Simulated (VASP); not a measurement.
A run of VASP 6.6.1 is set up as follows.

Contents of INCAR:

```
ALGO = Normal ; EDIFF = 1E-7
ENCUT = 520 ; GGA = PE
ISIF = 2 ; ISMEAR = 0
LASPH = T ; LCHARG = T
LELF = T ; LREAL = F
LVHAR = T ; LWAVE = F
NBANDS = 20 ; NELM = 100
PREC = Accurate ; SIGMA = 0.1
```

The input KPOINTS:

```
k-points
0
Gamma
  6 6 6
```

The input POSCAR:

```
CoOs2
1.0
    4.2352309712      0.0000000000      0.0000000000
   -2.1176154856      3.6678176119      0.0000000000
    0.0000000000      0.0000000000      2.6783123407
Co Os
1 2
Direct
    0.0000000000      0.0000000000      0.0000000000
    0.3333333333      0.6666666667      0.5000000000
    0.6666666667      0.3333333333      0.5000000000
```

Potentials or basis: VASP PAW PBE potentials, release 64 (Co, Os).

Launch:

```sh
$ cat potpaw_PBE.64/Co/POTCAR potpaw_PBE.64/Os/POTCAR > POTCAR
$ mpirun -np 1 vasp_std > vasp.out
```

Task: What does it give for the band gap on the k mesh?

Result: Zero (an odd number of electrons rules out a gap without spin polarisation).

Task: Estimate the pressure.

Result: -0.4 GPa.

Caveat: the k points lie up to 0.39 Å⁻¹ apart, too coarse for converged energies and pressures of a metal; spin-orbit coupling is left out, which moves the levels of the heavy elements; the run has no spin polarisation. Spin polarisation is off, so any magnetic state and its effect on volume and gap are missing.

Cost: the PBE single point behind this (3 atoms in its input) took 27 s on one MPI rank of AMD EPYC 7R13 (Zen 3). The host was shared, so the time is rough.
